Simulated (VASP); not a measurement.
# Na2Te2H (I4mm) in VASP: notebook, part 2 of 2

VASP 6.6.1. Earlier steps stand in the parts before.

## (3) Single point, PBE

Input file INCAR:

```
SYSTEM = Na2Te2H
ALGO     = Normal         ! electronic algorithm
EDIFF    = 1E-6           ! SCF threshold, eV
ENCUT    = 500            ! plane-wave cutoff, eV
GGA      = PE             ! functional
GGA_COMPAT= .False.      
ISIF     = 2              ! what is computed and relaxed
ISMEAR   = 0              ! smearing method
LASPH    = .True.         ! aspherical terms in the spheres
LCHARG   = .False.        ! write CHGCAR
LREAL    = .False.        ! projectors in reciprocal space
LWAVE    = .False.        ! write WAVECAR
NBANDS   = 22             ! bands
NELM     = 120            ! most SCF steps
PREC     = Accurate       ! precision mode
SIGMA    = 0.2            ! smearing width, eV
```

Input file KPOINTS:

```
k-points
0
Gamma
  4 4 4
  0 0 0
```

Input file POSCAR:

```
Na2Te2H
1.0
   -2.7915339039      2.7915339039      4.0513663454
    2.7915339039     -2.7915339039      4.0513663454
    2.7915339039      2.7915339039     -4.0513663454
Na Te H
2 2 1
Direct
    0.2835788335      0.7835788335      0.5000000000
    0.7835788335      0.2835788335      0.5000000000
    0.5439594370      0.5439594370      0.0000000000
   -0.0051999673     -0.0051999673      0.0000000000
    0.2088908333      0.2088908333      0.0000000000
```

Potentials or basis: VASP PAW PBE potentials, release 64 (Na_pv, Te, H).

Launch:

```console
$ cat potpaw_PBE.64/Na_pv/POTCAR potpaw_PBE.64/Te/POTCAR potpaw_PBE.64/H/POTCAR > POTCAR
$ mpirun -np 1 vasp_std > vasp.out
```

OUTCAR:

```text
SYSTEM = Na2Te2H
   EDIFF = 1E-6
   ENCUT = 500
   GGA = PE
   ISIF = 2
   ISMEAR = 0
   LASPH = .True.
   LREAL = .False.
   NELM = 120
   PREC = Accurate

 ion  position               nearest neighbor table
   1  0.284  0.784  0.500-
   2  0.784  0.284  0.500-
   3  0.544  0.544  0.000-   4 3.65
   4  0.995  0.995  0.000-   5 1.73   3 3.65
   5  0.209  0.209  0.000-   4 1.73

  LATTYP: Found a body centered tetragonal cell.
 ALAT       =     5.5830678078
 C/A-ratio  =     1.4513047252

  Lattice vectors:

 A1 = (  -2.7915339039,   2.7915339039,   4.0513663454)
 A2 = (   2.7915339039,  -2.7915339039,   4.0513663454)
 A3 = (   2.7915339039,   2.7915339039,  -4.0513663454)

Analysis of symmetry for initial positions (statically):
=====================================================================
 Subroutine PRICEL returns:
 Original cell was already a primitive cell.

 Routine SETGRP: Setting up the symmetry group for a
 body centered tetragonal supercell.

 Subroutine GETGRP returns: Found  8 space group operations
 (whereof  8 operations were pure point group operations)
 out of a pool of 16 trial point group operations.

The static configuration has the point symmetry C_4v.

Analysis of symmetry for dynamics (positions and initial velocities):
=====================================================================
 Subroutine PRICEL returns:
 Original cell was already a primitive cell.

 Routine SETGRP: Setting up the symmetry group for a
 body centered tetragonal supercell.

 Subroutine GETGRP returns: Found  8 space group operations
 (whereof  8 operations were pure point group operations)
 out of a pool of 16 trial point group operations.

The dynamic configuration has the point symmetry C_4v.

 Subroutine INISYM returns: Found  8 space group operations
 (whereof  8 operations are pure point group operations),
 and found     1 'primitive' translations
[... 107 lines left out ...]
   IMIX   =      4    mixing-type and parameters
     AMIX     =   0.40;   BMIX     =  1.00
     AMIX_MAG =   1.60;   BMIX_MAG =  1.00
  volume/ion in A,a.u.               =      25.26       170.44
  Fermi-wavevector in a.u.,A,eV,Ry     =   0.978919  1.849890 13.038237  0.958283
  Thomas-Fermi vector in A             =   2.109732
   LORBIT       =      0    0 simple, 1 ext, 2 COOP (PROOUT), +10 PAW based schemes
   GGA     = PE    functional components
   LHFCALC =     F    Hartree Fock is set to
   AEXX    =    0.0000 exact exchange contribution
   IVDW    =     0    specifies the selected vdW correction
   LEPSILON=     F    determine dielectric tensor
   LRPA    =     F    only Hartree local field effects (RPA)
 non-spin polarized calculation
 Gauss-broadening in eV      SIGMA  =   0.20
  energy-cutoff  :      500.00
  volume of cell :      126.28
 maximum number of plane-waves:      3226
 NGX is ok and might be reduce to    42

 number of electron      26.9999987 magnetization

 Free energy of the ion-electron system (eV)
  ---------------------------------------------------
  ext. energy  EPLUGINS =         0.00000000
  ---------------------------------------------------
  free energy    TOTEN  =       -14.16285511 eV

  energy without entropy =      -14.11115751  energy(sigma->0) =      -14.13700631

 E-fermi :   3.0279     XC(G=0):  -8.2822

 val. band max:        2.9140314542   @ k =  -0.2500   0.2500   0.0000
 cond. band min:       3.0283499736   @ k =   0.5000   0.2500   0.0000
 fundamental gap:      0.1143185193
 Fermi energy:         3.0278567993

 k-point     1 :       0.0000    0.0000    0.0000
  band No.  band energies     occupation
      1     -21.0527      2.00000
      2     -21.0527      2.00000
      3     -21.0347      2.00000
      4     -21.0347      2.00000
      5     -21.0318      2.00000
      6     -21.0264      2.00000
[... 314 lines left out ...]
     21       9.9625      0.00000
     22      10.8061      0.00000

------------------------ aborting loop because EDIFF is reached ----------------------------------------

  FORCE on cell =-STRESS in cart. coord.  units (eV):
  Direction    XX          YY          ZZ          XY          YZ          ZX
  --------------------------------------------------------------------------------------
  -------------------------------------------------------------------------------------
  Total        0.0328587      0.0328587     -0.0023277      0.0000000      0.0000000      0.0000000
  in kB        0.4168829      0.4168829     -0.0295316      0.0000000      0.0000000      0.0000000
  external PRESSURE =       0.2680781 kB  Pullay stress =       0.0000000 kB

 VOLUME and BASIS-vectors are now :
 -----------------------------------------------------------------------------
  energy-cutoff  :      500.00
  volume of cell :      126.28
      direct lattice vectors                 reciprocal lattice vectors
    -2.791533904  2.791533904  4.051366345     0.000000000  0.179112996  0.123415154
     2.791533904 -2.791533904  4.051366345     0.179112996  0.000000000  0.123415154
     2.791533904  2.791533904 -4.051366345     0.179112996  0.179112996  0.000000000

 POSITION                                       TOTAL-FORCE (eV/Angst)
 -----------------------------------------------------------------------------------
      2.79153     -0.00000      2.29776         0.000000     -0.000000     -0.018073
     -0.00000      2.79153      2.29776        -0.000000      0.000000     -0.018073
      0.00000      0.00000      4.40756         0.000000      0.000000      0.007466
      0.00000      0.00000      8.06060        -0.000000     -0.000000     -0.028090
      0.00000      0.00000      1.69259        -0.000000     -0.000000      0.056770
 -----------------------------------------------------------------------------------
    total drift:                                0.000002      0.000002     -0.001229

  FREE ENERGIE OF THE ION-ELECTRON SYSTEM (eV)
  ---------------------------------------------------
  free  energy   TOTEN  =       -14.1628551118 eV

  energy  without entropy=      -14.1111575061  energy(sigma->0) =      -14.13700631
```

OSZICAR:

```text
N       E                     dE             d eps       ncg     rms          rms(c)
DAV:   1     0.185841469603E+03    0.18584E+03   -0.11628E+04   572   0.106E+03
DAV:   2     0.116578241027E-01   -0.18583E+03   -0.17756E+03   622   0.282E+02
DAV:   3    -0.140464545727E+02   -0.14058E+02   -0.13880E+02   716   0.844E+01
DAV:   4    -0.144158224235E+02   -0.36937E+00   -0.36820E+00   704   0.135E+01
DAV:   5    -0.144296414742E+02   -0.13819E-01   -0.13818E-01   802   0.267E+00    0.708E+00
DAV:   6    -0.142217165963E+02    0.20792E+00   -0.25127E-01   680   0.227E+00    0.383E+00
DAV:   7    -0.141635996234E+02    0.58117E-01   -0.22335E-01   680   0.206E+00    0.106E+00
DAV:   8    -0.141627116601E+02    0.88796E-03   -0.14901E-02   662   0.662E-01    0.625E-01
DAV:   9    -0.141628907281E+02   -0.17907E-03   -0.26324E-03   682   0.274E-01    0.118E-01
DAV:  10    -0.141628466696E+02    0.44058E-04   -0.44546E-04   638   0.905E-02    0.447E-02
DAV:  11    -0.141628541247E+02   -0.74550E-05   -0.31771E-05   710   0.276E-02    0.215E-02
DAV:  12    -0.141628551118E+02   -0.98712E-06   -0.34742E-06   650   0.111E-02
   1 F= -.14162855E+02 E0= -.14137006E+02  d E =-.516976E-01
```

It took 33 s on 1 thread of Intel Xeon 8481C, shared host; peak memory 0.26 GiB.

Results:

| Item | Value |
| --- | --- |
| Free energy | -14.1629 eV |
| Pressure | 0.0 GPa |
| Largest force | 0.057 eV/Å |
| Band gap on the k mesh | zero (an odd number of electrons rules out a gap without spin polarisation) |

Forces on the atoms (eV/Å):
```
Na   0.000  0.000 -0.018
Na   0.000  0.000 -0.018
Te   0.000  0.000  0.007
Te   0.000  0.000 -0.028
H    0.000  0.000  0.057
```

Levels at points of the mesh, in eV from the Fermi level:
| k point | band 11 | band 12 | band 13 | band 14 | band 15 | band 16 |
| --- | --- | --- | --- | --- | --- | --- |
| (0.00, 0.00, 0.00) | -2.10 | -0.66 | -0.27 | -0.27 | 1.56 | 2.88 |
| (0.50, 0.00, 0.00) | -1.77 | -1.76 | -1.58 | -1.25 | 4.13 | 4.64 |
| (0.50, 0.50, 0.00) | -2.76 | -0.43 | 0.03 | 0.78 | 2.06 | 2.43 |
| (0.50, 0.50, 0.50) | -2.78 | -0.25 | 0.31 | 0.31 | 2.10 | 2.90 |

Caveat: spin-orbit coupling is left out, which moves the levels of the heavy elements; an odd number of electrons without spin polarisation forces a metal; a magnetic or distorted state may lie lower.

The gap in the log of VASP goes by the Fermi energy; the results here count the filled bands.